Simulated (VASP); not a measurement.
Set up this calculation in VASP 6.6.1, as the native input.

```
Task                   : single point
Functional             : PBE
Potentials or basis    : VASP PAW PBE potentials, release 64 (Cu)
Cutoff                 : 600 eV
k mesh                 : 20 × 20 × 20
Occupations            : gaussian, width 0.1 eV
Spin                   : no spin polarisation
Dipole correction      : no
Further INCAR settings : ALGO = Normal; EDIFF = 1e-06; NBANDS = 12
```

The structure of Cu lies in POSCAR:

```
Cu
1.0
    0.0000000000      1.8149675503      1.8149675503
    1.8149675503      0.0000000000      1.8149675503
    1.8149675503      1.8149675503      0.0000000000
Cu
1
Direct
    0.0000000000      0.0000000000      0.0000000000
```

One way to write it, as run:

INCAR

```
  PREC = Accurate
  ENCUT = 600
  EDIFF = 1E-6
  ISMEAR = 0
  SIGMA = 0.1
  LREAL = F
  LASPH = T
  NELM = 120
  ALGO = Normal
  ISIF = 2
  LWAVE = F
  LCHARG = F
  GGA = PE
  NBANDS = 12
  GGA_COMPAT = F
```

KPOINTS

```
Automatic mesh
0
Gamma
  20 20 20
```

Potentials or basis: VASP PAW PBE potentials, release 64 (Cu).

The run is started by

```sh
$ cat potpaw_PBE.64/Cu/POTCAR > POTCAR
$ mpirun -np 1 vasp_std > vasp.out
```

It gave:

```json
{
 "Pressure": "0.6 GPa",
 "Band gap on the k mesh": "zero (an odd number of electrons rules out a gap without spin polarisation)"
}
```

It took 38 s on 1 thread of Intel Xeon 8481C (shared host), peak memory 0.17 GiB.
